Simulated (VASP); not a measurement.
CuO: relaxation of cell and atoms with PBE

The system is CuO.

```
Cu O
1.0
     0.00000    2.26137    2.26137
     2.26137    0.00000    2.26137
     2.26137    2.26137    0.00000
Cu O
1 1
Cartesian
  0.0000 0.0000 0.0000
  3.3921 3.3921 3.3921
```

```
Program                : VASP 6.6.1
Task                   : relaxation of cell and atoms
Functional             : PBE
Potentials or basis    : VASP PAW PBE potentials, release 64 (Cu, O)
Cutoff                 : 600 eV
k mesh                 : 16 × 16 × 16
Occupations            : gaussian, width 0.1 eV
Spin                   : no spin polarisation
Dipole correction      : no
Further INCAR settings : ALGO = Normal; EDIFF = 1e-06; IBRION = 2; EDIFFG = -0.01; NSW = 80; ISIF = 3
```

```json
{
  "Relaxed volume": "11.63 Å³/atom",
  "Relaxed cell": "a = 3.204 Å, b = 3.204 Å, c = 3.204 Å, α = 60.00°, β = 60.00°, γ = 60.00°",
  "Space group after relaxing (to 0.05 Å)": "F-43m (No. 216)",
  "Energy gained by relaxing": "0.1 meV/atom",
  "Ionic steps": "2",
  "Pressure after relaxing": "-0.1 GPa"
}
```

Step by step:
| step | energy change (eV) | largest force (eV/Å) | pressure (GPa) | volume (Å³) |
| --- | --- | --- | --- | --- |
| 1 | 0.0000 | 0.0000 | 0.51 | 23.13 |
| 2 | -0.0002 | 0.0000 | -0.08 | 23.25 |

Final structure:
```yaml
crystal:
  lattice:
    - [0.00000, 2.26540, 2.26540]
    - [2.26540, 0.00000, 2.26540]
    - [2.26540, 2.26540, 0.00000]
  atoms:
    - { symbol: Cu, position: [0.00000, 0.00000, 0.00000] }
    - { symbol: O, position: [0.75000, 0.75000, 0.75000] }
```

Levels at points of the mesh, in eV from the Fermi level:
| k point | band 6 | band 7 | band 8 | band 9 | band 10 | band 11 | band 12 |
| --- | --- | --- | --- | --- | --- | --- | --- |
| (0.00, 0.00, 0.00) | -2.02 | 0.80 | 0.80 | 0.80 | 0.98 | 14.35 | 14.35 |
| (0.50, 0.00, 0.00) | -1.91 | -1.80 | -0.01 | -0.01 | 6.14 | 7.91 | 13.96 |
| (0.50, 0.50, 0.00) | -1.80 | -1.39 | -1.13 | -1.13 | 5.86 | 9.94 | 11.55 |

It took 61 s on 1 thread of Intel(R) Xeon(R) Platinum 8488C (Sapphire Rapids), with other jobs on the host, peak memory 0.2 GiB.

Caveat: an odd number of electrons without spin polarisation forces a metal; a magnetic or distorted state may lie lower; semilocal functionals often make such compounds metallic where correlation or magnetic order opens a gap, which also shifts bond lengths. Zero-point motion and thermal expansion aren't in these numbers.
